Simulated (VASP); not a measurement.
# LaAl2BRu2 in VASP: further runs, part 2 of 2

VASP 6.6.1.

## 4. Single point, PBE

The input, INCAR:

```
SYSTEM = LaAl2BRu2
ALGO = Normal
EDIFF = 1E-6
ENCUT = 420
GGA = PE
GGA_COMPAT = .False.
ISIF = 2
ISMEAR = 0
LASPH = .True.
LCHARG = .True.
LELF = .True.
LMAXMIX = 6
LREAL = .False.
LVHAR = .True.
LWAVE = .False.
NBANDS = 33
NELM = 200
PREC = Accurate
SIGMA = 0.1
```

The input, KPOINTS:

```
k-points
0
Gamma
  3 3 3
  0 0 0
```

The input, POSCAR:

```
LaAl2BRu2
1.0
    4.6456970000      0.2151930000      0.0092950000
   -0.3508300000      4.4258170000     -0.1262880000
    0.2295730000     -0.0629840000      4.8930820000
La B Al Ru
1 1 2 2
Direct
    0.2284928855      0.0538407237      0.4575330223
    0.7561456244      0.2465759610      0.3087026155
    0.1899303227      0.3790099665      0.9814147828
    0.6445759024      0.6505693267      0.6176331740
    0.7902027327      0.7138379163      0.1403226491
    0.7162602346      0.1643131183      0.8401813287
```

Potentials or basis: VASP PAW PBE potentials, release 64 (La, B, Al, Ru_pv).

Launch:

```bash
$ cat potpaw_PBE.64/La/POTCAR potpaw_PBE.64/B/POTCAR potpaw_PBE.64/Al/POTCAR potpaw_PBE.64/Ru_pv/POTCAR > POTCAR
$ mpirun -np 1 vasp_std > vasp.out
```

OUTCAR:

```text
SYSTEM = LaAl2BRu2
   EDIFF = 1E-6
   ENCUT = 420
   GGA = PE
   ISIF = 2
   ISMEAR = 0
   LASPH = .True.
   LREAL = .False.
   NELM = 200
   PREC = Accurate

 ion  position               nearest neighbor table
   1  0.228  0.054  0.458-   2 2.53   2 2.65   3 2.81   4 2.84   3 2.89   5 2.96   6 3.00   6 3.03
                             4 3.29   4 3.32   5 3.34
   2  0.756  0.247  0.309-   5 2.27   6 2.32   4 2.35   5 2.48   1 2.53   3 2.58   6 2.64   1 2.65

   3  0.190  0.379  0.981-   6 2.49   5 2.49   2 2.58   6 2.70   1 2.81   1 2.89   4 2.96   5 3.23

   4  0.645  0.651  0.618-   2 2.35   5 2.43   6 2.50   6 2.50   5 2.68   1 2.84   3 2.96   1 3.29
                             1 3.32
   5  0.790  0.714  0.140-   2 2.27   4 2.43   2 2.48   3 2.49   6 2.58   4 2.68   6 2.81   1 2.96
                             3 3.23   1 3.34
   6  0.716  0.164  0.840-   2 2.32   3 2.49   4 2.50   4 2.50   5 2.58   2 2.64   3 2.70   5 2.81
                             1 3.00   1 3.03

  LATTYP: Found a triclinic cell.
 ALAT       =     4.8988694824
 B/A-ratio  =     1.3452518286
 C/A-ratio  =     0.9066369266
 COS(alpha) =     0.0102019567
 COS(beta)  =     0.0449131543
 COS(gamma) =     0.7093311485

  Lattice vectors:

 A1 = (   0.2295730000,  -0.0629840000,   4.8930820000)
 A2 = (  -4.4161240000,  -0.2781770000,   4.8837870000)
 A3 = (   0.3508300000,  -4.4258170000,   0.1262880000)

Analysis of symmetry for initial positions (statically):
=====================================================================
 Subroutine PRICEL returns:
 Original cell was already a primitive cell.

 Routine SETGRP: Setting up the symmetry group for a
 triclinic supercell.

 Subroutine GETGRP returns: Found  1 space group operations
 (whereof  1 operations were pure point group operations)
[... 130 lines left out ...]
   IALGO  =     38    algorithm
   IMIX   =      4    mixing-type and parameters
     AMIX     =   0.40;   BMIX     =  1.00
     AMIX_MAG =   1.60;   BMIX_MAG =  1.00
  volume/ion in A,a.u.               =      16.82       113.51
  Fermi-wavevector in a.u.,A,eV,Ry     =   1.277882  2.414848 22.218091  1.632984
  Thomas-Fermi vector in A             =   2.410457
   LORBIT       =      0    0 simple, 1 ext, 2 COOP (PROOUT), +10 PAW based schemes
   GGA     = PE    functional components
   LHFCALC =     F    Hartree Fock is set to
   AEXX    =    0.0000 exact exchange contribution
   IVDW    =     0    specifies the selected vdW correction
   LEPSILON=     F    determine dielectric tensor
   LRPA    =     F    only Hartree local field effects (RPA)
 non-spin polarized calculation
 Gauss-broadening in eV      SIGMA  =   0.10
  energy-cutoff  :      420.00
  volume of cell :      100.92
 maximum number of plane-waves:      1981
   NGX = 15   NGY = 15   NGZ = 17

 number of electron      47.9999996 magnetization

 Free energy of the ion-electron system (eV)
  ---------------------------------------------------
  ext. energy  EPLUGINS =         0.00000000
  ---------------------------------------------------
  free energy    TOTEN  =       -36.91725438 eV

  energy without entropy =      -36.89089393  energy(sigma->0) =      -36.90407416

 E-fermi :   9.1059     XC(G=0): -11.2479

 val. band max:        9.1050883855   @ k =  -0.0000   0.3333   0.3333
 cond. band min:       9.1298084710   @ k =  -0.3333   0.0000   0.3333
 fundamental gap:      0.0247200855
 Fermi energy:         9.1058635879

 k-point     1 :       0.0000    0.0000    0.0000
  band No.  band energies     occupation
      1     -33.6318      2.00000
      2     -33.3219      2.00000
      3     -33.2335      2.00000
      4     -33.2066      2.00000
      5     -33.1604      2.00000
      6     -33.0894      2.00000
[... 493 lines left out ...]
     32      12.0857      0.00000
     33      12.1525      0.00000

------------------------ aborting loop because EDIFF is reached ----------------------------------------

  FORCE on cell =-STRESS in cart. coord.  units (eV):
  Direction    XX          YY          ZZ          XY          YZ          ZX
  --------------------------------------------------------------------------------------
  -------------------------------------------------------------------------------------
  Total        5.2194262      2.3053748      2.2000678     -2.0197449     -1.6826177      3.4487394
  in kB       82.8591261     36.5981503     34.9263861    -32.0637344    -26.7117928     54.7492243
  external PRESSURE =      51.4612208 kB  Pullay stress =       0.0000000 kB

 VOLUME and BASIS-vectors are now :
 -----------------------------------------------------------------------------
  energy-cutoff  :      420.00
  volume of cell :      100.92
      direct lattice vectors                 reciprocal lattice vectors
     4.645697000  0.215193000  0.009295000     0.214498079  0.016722022 -0.009848547
    -0.350830000  4.425817000 -0.126288000    -0.010439003  0.225216191  0.003388770
     0.229573000 -0.062984000  4.893082000    -0.000676890  0.005780952  0.204476341

 POSITION                                       TOTAL-FORCE (eV/Angst)
 -----------------------------------------------------------------------------------
      1.14766      0.25864      2.23407         0.093704     -1.237055     -0.158962
      3.49719      1.23457      1.48640        -0.070426      0.883468     -1.479464
      0.97470      1.65649      4.75604         0.476829      1.696876     -0.285481
      2.90806      2.97911      2.94596         1.331107     -1.167569      0.824492
      3.45282      3.32052      0.60381        -0.721243     -0.663778      0.496685
      3.46276      0.82844      4.09698        -1.109971      0.488059      0.602730
 -----------------------------------------------------------------------------------
    total drift:                               -0.000756      0.000495     -0.000783

  FREE ENERGIE OF THE ION-ELECTRON SYSTEM (eV)
  ---------------------------------------------------
  free  energy   TOTEN  =       -36.9172543831 eV

  energy  without entropy=      -36.8908939282  energy(sigma->0) =      -36.90407416
```

stdout:

```text
POSCAR found type information on POSCAR LaB AlRu
 POSCAR found :  4 types and       6 ions
 scaLAPACK will be used
 LDA part: xc-table for (Slater+PW92), standard interpolation
 POSCAR, INCAR and KPOINTS ok, starting setup
 FFT: planning ... GRIDC
 FFT: planning ... GRID_SOFT
 FFT: planning ... GRID
 WAVECAR not read
 entering main loop
```

Wall time 37 s (1 thread of Intel Xeon 8481C, shared host); peak memory 0.2 GiB.

What came out:

```
Free energy            : -36.9173 eV
Pressure               : 5.1 GPa
Largest force          : 1.953 eV/Å
Band gap on the k mesh : zero (bands 24 and 25 overlap by 0.22 eV)
```

Forces on the atoms (eV/Å):
```
La   0.094 -1.237 -0.159
B   -0.070  0.883 -1.479
Al   0.477  1.697 -0.285
Al   1.331 -1.168  0.824
Ru  -0.721 -0.664  0.497
Ru  -1.110  0.488  0.603
```

Stress tensor (GPa, compression positive):
```
 8.29 -3.21  5.47
-3.21  3.66 -2.67
 5.47 -2.67  3.49
```

Caveat: the k points lie up to 0.47 Å⁻¹ apart; spin-orbit coupling is left out, which moves the levels of the heavy elements.

## 5. Overview

| cell | gap on the mesh (eV) | pressure (GPa) | largest force (eV/Å) |
| --- | --- | --- | --- |
| as given, atomic positions A | none | 6.0 | 1.99 |
| as given, atomic positions B | none | 5.5 | 1.95 |
| as given, atomic positions C | none | 5.1 | 1.95 |

Alike in all rows: task single point; level PBE; potentials or basis VASP PAW PBE potentials, release 64 (La, B, Al, Ru_pv); no spin polarisation; k mesh 3 × 3 × 3; cutoff (eV) 420; smearing gaussian 0.1 eV.

Caveats: all runs use coarse meshes; spin-orbit coupling is left out, which moves the levels of the heavy elements.

Absolute energies hang on the potentials; compare differences alone.

The gap in the log of VASP goes by the Fermi energy; the results here count the filled bands.